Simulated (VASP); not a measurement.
# SnO2 (Pbcn) in VASP: further runs

The runs below take SnO2 through single point, with PBE.

Program: VASP 6.6.1. These are calculated values, not measurements. Logs are shortened: lines on timing, memory, paths and dates and some standing lists are left out, and cuts for length are marked.

## 1. The cell of the first run

Symmetry: Pbcn, No. 60, orthorhombic system. The conventional cell has a = 4.666 Å, b = 5.598 Å, c = 5.140 Å, α = 90.00°, β = 90.00°, γ = 90.00°. Sn (site symmetry 2) has 6 O at 2.00 to 2.08 Å within 2.6 Å. Within 2.6 Å of O (site symmetry 1) lie 3 Sn at 2.00 to 2.08 Å and 1 O at 2.57 Å.

## 2. Single point, PBE

INCAR reads:

```
SYSTEM = SnO2
PREC = Accurate
ENCUT = 600
EDIFF = 1E-6
ISMEAR = 0
SIGMA = 0.02
LREAL = .False.
LASPH = .True.
NELM = 120
ALGO = Normal
ISIF = 2
LWAVE = .False.
LCHARG = .False.
GGA = PE
NBANDS = 64
GGA_COMPAT = .False.
```

KPOINTS reads:

```
Automatic mesh
0
Gamma
  6 6 6
  0 0 0
```

POSCAR reads:

```
SnO2
1.0
    4.6657539658      0.0000000000      0.0000000000
    0.0000000000      5.5976943907      0.0000000000
    0.0000000000      0.0000000000      5.1404253430
Sn O
4 8
Direct
    0.5000000000      0.6732644759      0.7500000000
    0.0000000000      0.8267355241      0.2500000000
    0.5000000000      0.3267355241      0.2500000000
    0.0000000000      0.1732644759      0.7500000000
    0.7369029523      0.5968898163      0.0730899514
    0.2369029523      0.9031101837      0.9269100486
    0.7630970477      0.9031101837      0.5730899514
    0.2630970477      0.5968898163      0.4269100486
    0.7369029523      0.4031101837      0.5730899514
    0.2369029523      0.0968898163      0.4269100486
    0.7630970477      0.0968898163      0.0730899514
    0.2630970477      0.4031101837      0.9269100486
```

Potentials or basis: VASP PAW PBE potentials, release 64 (Sn_d, O).

Command:

```
> cat potpaw_PBE.64/Sn_d/POTCAR potpaw_PBE.64/O/POTCAR > POTCAR
> mpirun -np 1 vasp_std > vasp.out
```

OUTCAR:

```text
SYSTEM = SnO2
   PREC = Accurate
   ENCUT = 600
   EDIFF = 1E-6
   ISMEAR = 0
   LREAL = .False.
   LASPH = .True.
   NELM = 120
   ISIF = 2
   GGA = PE

 ion  position               nearest neighbor table
   1  0.500  0.673  0.750-   6 2.00   7 2.00   5 2.04   8 2.04   9 2.08  12 2.08   3 3.22   3 3.22
                             2 3.58   2 3.58   2 3.58   2 3.58   4 3.64   4 3.64   4 3.64   4 3.64
   2  0.000  0.827  0.250-   5 2.00   8 2.00   7 2.04   6 2.04  10 2.08  11 2.08   4 3.22   4 3.22
                             1 3.58   1 3.58   1 3.58   1 3.58   3 3.64   3 3.64   3 3.64   3 3.64
   3  0.500  0.327  0.250-  10 2.00  11 2.00   9 2.04  12 2.04   5 2.08   8 2.08   1 3.22   1 3.22
                             4 3.58   4 3.58   4 3.58   4 3.58   2 3.64   2 3.64   2 3.64   2 3.64
   4  0.000  0.173  0.750-   9 2.00  12 2.00  11 2.04  10 2.04   6 2.08   7 2.08   2 3.22   2 3.22
                             3 3.58   3 3.58   3 3.58   3 3.58   1 3.64   1 3.64   1 3.64   1 3.64
   5  0.737  0.597  0.073-   2 2.00   1 2.04   3 2.08
   6  0.237  0.903  0.927-   1 2.00   2 2.04   4 2.08
   7  0.763  0.903  0.573-   1 2.00   2 2.04   4 2.08
   8  0.263  0.597  0.427-   2 2.00   1 2.04   3 2.08
   9  0.737  0.403  0.573-   4 2.00   3 2.04   1 2.08
  10  0.237  0.097  0.427-   3 2.00   4 2.04   2 2.08
  11  0.763  0.097  0.073-   3 2.00   4 2.04   2 2.08
  12  0.263  0.403  0.927-   4 2.00   3 2.04   1 2.08

  LATTYP: Found a simple orthorhombic cell.
 ALAT       =     4.6657539658
 B/A-ratio  =     1.1017351924
 C/A-ratio  =     1.1997405846

  Lattice vectors:

 A1 = (  -4.6657539658,   0.0000000000,   0.0000000000)
 A2 = (   0.0000000000,   0.0000000000,   5.1404253430)
 A3 = (   0.0000000000,   5.5976943907,   0.0000000000)

Analysis of symmetry for initial positions (statically):
=====================================================================
 Subroutine PRICEL returns:
 Original cell was already a primitive cell.

 Routine SETGRP: Setting up the symmetry group for a
 simple orthorhombic supercell.

 Subroutine GETGRP returns: Found  8 space group operations
 (whereof  2 operations were pure point group operations)
 out of a pool of  8 trial point group operations.

The static configuration has the point symmetry S_2 .
 The point group associated with its full space group is D_2h.

Analysis of symmetry for dynamics (positions and initial velocities):
=====================================================================
 Subroutine PRICEL returns:
 Original cell was already a primitive cell.

 Routine SETGRP: Setting up the symmetry group for a
 simple orthorhombic supercell.

 Subroutine GETGRP returns: Found  8 space group operations
 (whereof  2 operations were pure point group operations)
 out of a pool of  8 trial point group operations.

The dynamic configuration has the point symmetry S_2 .
 The point group associated with its full space group is D_2h.

 Subroutine INISYM returns: Found  8 space group operations
 (whereof  2 operations are pure point group operations),
 and found     1 'primitive' translations

----------------------------------------------------------------------------------------

                                     Primitive cell

  volume of cell :     134.2549

  direct lattice vectors                    reciprocal lattice vectors
     4.665753966  0.000000000  0.000000000     0.214327632  0.000000000  0.000000000
     0.000000000  5.597694391  0.000000000     0.000000000  0.178644980  0.000000000
     0.000000000  0.000000000  5.140425343     0.000000000  0.000000000  0.194536431

  length of vectors
     4.665753966  5.597694391  5.140425343     0.214327632  0.178644980  0.194536431

  position of ions in fractional coordinates (direct lattice)
     0.500000000  0.673264476  0.750000000
     0.000000000  0.826735524  0.250000000
     0.500000000  0.326735524  0.250000000
     0.000000000  0.173264476  0.750000000
     0.736902952  0.596889816  0.073089951
     0.236902952  0.903110184  0.926910049
     0.763097048  0.903110184  0.573089951
     0.263097048  0.596889816  0.426910049
     0.736902952  0.403110184  0.573089951
     0.236902952  0.096889816  0.426910049
     0.763097048  0.096889816  0.073089951
     0.263097048  0.403110184  0.926910049

  ion indices of the primitive-cell ions
   primitive index   ion index
                 1           1
                 2           2
                 3           3
                 4           4
                 5           5
                 6           6
                 7           7
                 8           8
                 9           9
                10          10
                11          11
                12          12

----------------------------------------------------------------------------------------

 KPOINTS: Automatic mesh

Automatic generation of k-mesh.
 Grid dimensions read from file:
 generate k-points for:    6    6    6

 Generating k-lattice:

  Cartesian coordinates                     Fractional coordinates (reciprocal lattice)
     0.035721272  0.000000000  0.000000000     0.166666667  0.000000000  0.000000000
     0.000000000  0.029774163  0.000000000     0.000000000  0.166666667  0.000000000
     0.000000000  0.000000000  0.032422738     0.000000000  0.000000000  0.166666667

  Length of vectors
     0.035721272  0.029774163  0.032422738

  Shift w.r.t. Gamma in fractional coordinates (k-lattice)
     0.000000000  0.000000000  0.000000000

 Subroutine IBZKPT returns following result:
 ===========================================

 Found     64 irreducible k-points:

 Following reciprocal coordinates:
            Coordinates               Weight
  0.000000  0.000000  0.000000      1.000000
  0.166667  0.000000  0.000000      2.000000
  0.333333  0.000000  0.000000      2.000000
  0.500000  0.000000  0.000000      1.000000
  0.000000  0.166667  0.000000      2.000000
  0.166667  0.166667  0.000000      4.000000
[... 16 lines left out ...]
  0.333333  0.166667  0.166667      8.000000
  0.500000  0.166667  0.166667      4.000000
 [... further k-points ...]
   k-points           NKPTS =     64   k-points in BZ     NKDIM =     64   number of bands    NBANDS=     64
   number of dos      NEDOS =    301   number of ions     NIONS =     12
   total plane-waves  NPLWV =  80640
   dimension x,y,z NGX =    40 NGY =   48 NGZ =   42
   dimension x,y,z NGXF=    80 NGYF=   96 NGZF=   84
   ions per type =               4   8
   NGX,Y,Z   is equivalent  to a cutoff of  14.25, 14.26, 13.58 a.u.
   NGXF,Y,Z  is equivalent  to a cutoff of  28.50, 28.51, 27.17 a.u.
 SYSTEM =  SnO2
   PREC   = accura    normal or accurate (medium, high low for compatibility)
   ISTART =      0    job   : 0-new  1-cont  2-samecut
   ICHARG =      2    charge: 1-file 2-atom 10-const
   ISPIN  =      1    spin polarized calculation?
   LNONCOLLINEAR =      F non collinear calculations
   LSORBIT =      F    spin-orbit coupling
   LASPH  =      T    aspherical Exc in radial PAW
   ENCUT  =  600.0 eV  44.10 Ry    6.64 a.u.   9.32 11.18 10.27*2*pi/ulx,y,z
   NELM   =    120;   NELMIN=  2; NELMDL= -5     # of ELM steps
   EDIFF  = 0.1E-05   stopping-criterion for ELM
   LREAL  =      F    real-space projection
[... 7 lines left out ...]
   TEBEG  =    0.0;   TEEND  =   0.0 temperature during run
   PSTRESS=    0.0 pullay stress
   NELECT =     104.0000    total number of electrons
   NUPDOWN=      -1.0000    fix difference up-down
   EMIN   =  10.00;   EMAX   =-10.00  energy-range for DOS
   EFERMI =   0.00;   METHOD = LEGACY
   ISMEAR =     0;   SIGMA  =   0.02  broadening in eV -4-tet -1-fermi 0-gaus
   EFERMI_NEDOS =   21; number of points for ismear=-14 and -15
   IALGO  =     38    algorithm
   IMIX   =      4    mixing-type and parameters
     AMIX     =   0.40;   BMIX     =  1.00
     AMIX_MAG =   1.60;   BMIX_MAG =  1.00
  volume/ion in A,a.u.               =      11.19        75.50
  Fermi-wavevector in a.u.,A,eV,Ry     =   1.503520  2.841241 30.756961  2.260573
  Thomas-Fermi vector in A             =   2.614620
   LORBIT       =      0    0 simple, 1 ext, 2 COOP (PROOUT), +10 PAW based schemes
   GGA     = PE    functional components
   LHFCALC =     F    Hartree Fock is set to
   AEXX    =    0.0000 exact exchange contribution
   IVDW    =     0    specifies the selected vdW correction
   LEPSILON=     F    determine dielectric tensor
   LRPA    =     F    only Hartree local field effects (RPA)
 non-spin polarized calculation
 Gauss-broadening in eV      SIGMA  =   0.02
  energy-cutoff  :      600.00
  volume of cell :      134.25
 maximum number of plane-waves:      4512
 NGX is ok and might be reduce to    40

 number of electron     103.9999982 magnetization

 Free energy of the ion-electron system (eV)
  ---------------------------------------------------
  ext. energy  EPLUGINS =         0.00000000
  ---------------------------------------------------
  free energy    TOTEN  =       -73.56328773 eV

  energy without entropy =      -73.56328773  energy(sigma->0) =      -73.56328773

 E-fermi :   6.7909     XC(G=0): -11.6604

 val. band max:        6.6610850211   @ k =   0.0000   0.0000   0.0000
 cond. band min:       8.6171390068   @ k =   0.0000   0.0000   0.0000
 fundamental gap:      1.9560539856
 Fermi energy:         6.7909038651

 k-point     1 :       0.0000    0.0000    0.0000
  band No.  band energies     occupation
      1     -14.0709      2.00000
      2     -13.9595      2.00000
      3     -13.8646      2.00000
      4     -13.4887      2.00000
      5     -13.2798      2.00000
      6     -13.1189      2.00000
[... 56 lines left out ...]
     63      17.7188      0.00000
     64      18.3416      0.00000

 k-point     2 :       0.1667    0.0000    0.0000
  band No.  band energies     occupation
      1     -14.0686      2.00000
      2     -13.8784      2.00000
      3     -13.8474      2.00000
      4     -13.5199      2.00000
      5     -13.4212      2.00000
      6     -13.1304      2.00000
[... 56 lines left out ...]
     63      17.9392      0.00000
     64      18.0360      0.00000

 k-point     3 :       0.3333    0.0000    0.0000
  band No.  band energies     occupation
      1     -14.0075      2.00000
      2     -13.7942      2.00000
      3     -13.6981      2.00000
      4     -13.6569      2.00000
      5     -13.6034      2.00000
      6     -13.2567      2.00000
[... 1396 lines left out ...]
     63      17.7177      0.00000
     64      18.3684      0.00000

 k-point    24 :       0.5000    0.1667    0.1667
  band No.  band energies     occupation
      1     -13.9124      2.00000
      2     -13.9124      2.00000
      3     -13.6657      2.00000
      4     -13.6657      2.00000
      5     -13.4541      2.00000
      6     -13.4541      2.00000
[... 56 lines left out ...]
     63      18.0900      0.00000
     64      18.1337      0.00000

 [... further k-points ...]

------------------------ aborting loop because EDIFF is reached ----------------------------------------

  FORCE on cell =-STRESS in cart. coord.  units (eV):
  Direction    XX          YY          ZZ          XY          YZ          ZX
  --------------------------------------------------------------------------------------
  -------------------------------------------------------------------------------------
  Total       17.2580628     17.1312987     17.3076142      0.0000000      0.0000000      0.0000000
  in kB      205.9551015    204.4423173    206.5464396      0.0000000      0.0000000      0.0000000
  external PRESSURE =     205.6479528 kB  Pullay stress =       0.0000000 kB

 VOLUME and BASIS-vectors are now :
 -----------------------------------------------------------------------------
  energy-cutoff  :      600.00
  volume of cell :      134.25
      direct lattice vectors                 reciprocal lattice vectors
     4.665753966  0.000000000  0.000000000     0.214327632  0.000000000  0.000000000
     0.000000000  5.597694391  0.000000000     0.000000000  0.178644980  0.000000000
     0.000000000  0.000000000  5.140425343     0.000000000  0.000000000  0.194536431

 POSITION                                       TOTAL-FORCE (eV/Angst)
 -----------------------------------------------------------------------------------
      2.33288      3.76873      3.85532         0.000000      0.025531      0.000000
      0.00000      4.62781      1.28511         0.000000     -0.025531      0.000000
      2.33288      1.82897      1.28511         0.000000     -0.025531      0.000000
      0.00000      0.96988      3.85532         0.000000      0.025531      0.000000
      3.43821      3.34121      0.37571         0.018291     -0.002898      0.004528
      1.10533      5.05533      4.76471         0.018291      0.002898     -0.004528
      3.56042      5.05533      2.94593        -0.018291      0.002898      0.004528
      1.22755      3.34121      2.19450        -0.018291     -0.002898     -0.004528
      3.43821      2.25649      2.94593         0.018291      0.002898      0.004528
      1.10533      0.54236      2.19450         0.018291     -0.002898     -0.004528
      3.56042      0.54236      0.37571        -0.018291     -0.002898      0.004528
      1.22755      2.25649      4.76471        -0.018291      0.002898     -0.004528
 -----------------------------------------------------------------------------------
    total drift:                               -0.000000     -0.000000      0.000000

  FREE ENERGIE OF THE ION-ELECTRON SYSTEM (eV)
  ---------------------------------------------------
  free  energy   TOTEN  =       -73.5632877333 eV

  energy  without entropy=      -73.5632877333  energy(sigma->0) =      -73.56328773
```

Wall time 9 min (1 thread of Oxide Virtual Turin-like, shared host); peak memory 0.55 GiB.

Results:

```
Free energy            : -73.5633 eV
Pressure               : 20.6 GPa
Largest force          : 0.026 eV/Å
Band gap on the k mesh : 1.96 eV
```

Forces on the atoms (eV/Å):
```
Sn   0.000  0.026  0.000
Sn   0.000 -0.026  0.000
Sn   0.000 -0.026  0.000
Sn   0.000  0.026  0.000
O    0.018 -0.003  0.005
O    0.018  0.003 -0.005
O   -0.018  0.003  0.005
O   -0.018 -0.003 -0.005
O    0.018  0.003  0.005
O    0.018 -0.003 -0.005
O   -0.018 -0.003  0.005
O   -0.018  0.003 -0.005
```

Levels at points of the mesh, in eV from the valence-band top:
```tsv
k point	band 50	band 51	band 52	band 53	band 54	band 55
(0.00, 0.00, 0.00)	-0.27	-0.14	0.00	1.96	6.70	6.73
(0.50, 0.00, 0.00)	-0.36	-0.09	-0.09	5.01	5.01	5.82
(0.00, 0.50, 0.00)	-0.94	-0.10	-0.10	4.66	4.66	7.31
(0.50, 0.50, 0.00)	-0.63	-0.31	-0.31	5.58	5.58	6.57
(0.00, 0.00, 0.50)	-0.30	-0.18	-0.18	4.95	4.95	6.67
(0.50, 0.00, 0.50)	-0.27	-0.27	-0.27	5.46	5.46	5.46
(0.00, 0.50, 0.50)	-0.37	-0.37	-0.37	6.09	6.09	6.09
(0.50, 0.50, 0.50)	-0.45	-0.45	-0.45	5.95	5.95	5.95
```

Caveat: the cell stands under pressure; spin-orbit coupling is left out, which moves the levels of the heavy elements.

## 3. Single point, PBE

INCAR reads:

```
ALGO = Normal
EDIFF = 1E-7
ENCUT = 520
GGA = PE
ISIF = 2
ISMEAR = 0
KPAR = 2
LASPH = True
LCHARG = True
LREAL = Auto
LVHAR = True
LWAVE = False
NBANDS = 238
NCORE = 2
NELM = 60
PREC = Accurate
SIGMA = 0.01
```

KPOINTS reads:

```
Automatic mesh
0
Gamma
  2 2 2
  0.5 0.5 0.5
```

POSCAR reads:

```
SnO2
1.0
   -4.7892441572      5.8241797358      5.3055797788
   -4.7892441572     -5.8241797358     -5.3055797788
    4.7892441572     -5.8241797358      5.3055797788
Sn O
16 32
Direct
    0.6250000000      0.9174158539      0.0424158539
    0.1250000000      0.9174158539      0.5424158539
    0.1250000000      0.4174158539      0.0424158539
    0.6250000000      0.4174158539      0.5424158539
    0.1250000000      0.5825841461      0.7075841461
    0.6250000000      0.5825841461      0.2075841461
    0.6250000000      0.0825841461      0.7075841461
    0.1250000000      0.0825841461      0.2075841461
    0.3750000000      0.0825841461      0.9575841461
    0.8750000000      0.0825841461      0.4575841461
    0.8750000000      0.5825841461      0.9575841461
    0.3750000000      0.5825841461      0.4575841461
    0.3750000000      0.9174158539      0.2924158539
    0.8750000000      0.9174158539      0.7924158539
    0.8750000000      0.4174158539      0.2924158539
    0.3750000000      0.4174158539      0.7924158539
    0.1740172964      0.8313977876      0.7355526699
    0.6740172964      0.8313977876      0.2355526699
    0.6740172964      0.3313977876      0.7355526699
    0.1740172964      0.3313977876      0.2355526699
    0.8458451178      0.9384646265      0.0144473301
    0.3458451178      0.9384646265      0.5144473301
    0.3458451178      0.4384646265      0.0144473301
    0.8458451178      0.4384646265      0.5144473301
    0.4041548822      0.6686022124      0.8426195087
    0.9041548822      0.6686022124      0.3426195087
    0.9041548822      0.1686022124      0.8426195087
    0.4041548822      0.1686022124      0.3426195087
    0.5759827036      0.0615353735      0.9073804913
    0.0759827036      0.0615353735      0.4073804913
    0.0759827036      0.5615353735      0.9073804913
    0.5759827036      0.5615353735      0.4073804913
    0.4240172964      0.9384646265      0.0926195087
    0.9240172964      0.9384646265      0.5926195087
    0.9240172964      0.4384646265      0.0926195087
    0.4240172964      0.4384646265      0.5926195087
    0.5958451178      0.3313977876      0.1573804913
    0.0958451178      0.3313977876      0.6573804913
    0.0958451178      0.8313977876      0.1573804913
    0.5958451178      0.8313977876      0.6573804913
    0.1541548822      0.0615353735      0.9855526699
    0.6541548822      0.0615353735      0.4855526699
    0.6541548822      0.5615353735      0.9855526699
    0.1541548822      0.5615353735      0.4855526699
    0.8259827036      0.1686022124      0.2644473301
    0.3259827036      0.1686022124      0.7644473301
    0.3259827036      0.6686022124      0.2644473301
    0.8259827036      0.6686022124      0.7644473301
```

Potentials or basis: VASP PAW PBE potentials, release 64 (Sn_d, O).

Command:

```
> cat potpaw_PBE.64/Sn_d/POTCAR potpaw_PBE.64/O/POTCAR > POTCAR
> mpirun -np 4 vasp_std > vasp.out
```

It took 13 min on 4 MPI ranks of Oxide Virtual Turin-like, shared host; peak memory 0.52 GiB.

Results (log left out):

| Property | Result |
| --- | --- |
| Free energy | -297.6748 eV |
| Pressure | 0.6 GPa |
| Largest force | 0.023 eV/Å |
| Band gap on the k mesh | 2.12 eV |

Forces on the atoms (eV/Å):
```
Sn   0.000  0.023  0.000
Sn   0.000  0.023  0.000
Sn   0.000  0.023  0.000
Sn   0.000  0.023  0.000
Sn   0.000 -0.023  0.000
Sn   0.000 -0.023  0.000
Sn   0.000 -0.023  0.000
Sn   0.000 -0.023  0.000
Sn   0.000 -0.023  0.000
Sn   0.000 -0.023  0.000
Sn   0.000 -0.023  0.000
Sn   0.000 -0.023  0.000
Sn   0.000  0.023  0.000
Sn   0.000  0.023  0.000
Sn   0.000  0.023  0.000
Sn   0.000  0.023  0.000
O    0.010 -0.001  0.004
O    0.010 -0.001  0.004
O    0.010 -0.001  0.004
O    0.010 -0.001  0.004
O    0.010  0.001 -0.004
O    0.010  0.001 -0.004
O    0.010  0.001 -0.004
O    0.010  0.001 -0.004
O   -0.010  0.001  0.004
O   -0.010  0.001  0.004
O   -0.010  0.001  0.004
O   -0.010  0.001  0.004
O   -0.010 -0.001 -0.004
O   -0.010 -0.001 -0.004
O   -0.010 -0.001 -0.004
O   -0.010 -0.001 -0.004
O    0.010  0.001  0.004
O    0.010  0.001  0.004
O    0.010  0.001  0.004
O    0.010  0.001  0.004
O    0.010 -0.001 -0.004
O    0.010 -0.001 -0.004
O    0.010 -0.001 -0.004
O    0.010 -0.001 -0.004
O   -0.010 -0.001  0.004
O   -0.010 -0.001  0.004
O   -0.010 -0.001  0.004
O   -0.010 -0.001  0.004
O   -0.010  0.001 -0.004
O   -0.010  0.001 -0.004
O   -0.010  0.001 -0.004
O   -0.010  0.001 -0.004
```

Stress tensor (GPa, compression positive):
```
0.56 0.00 0.00
0.00 0.58 0.00
0.00 0.00 0.67
```

Levels at points of the mesh, in eV from the valence-band top:
```csv
k point,band 204,band 205,band 206,band 207,band 208,band 209,band 210,band 211,band 212,band 213
"(0.25, 0.25, 0.25)",-0.11,-0.05,-0.05,-0.05,-0.05,3.54,3.54,3.54,3.54,4.84
```

Caveat: spin-orbit coupling is left out, which moves the levels of the heavy elements; a shifted mesh leaves out Γ, where band edges can lie. A k mesh can miss the band edges.
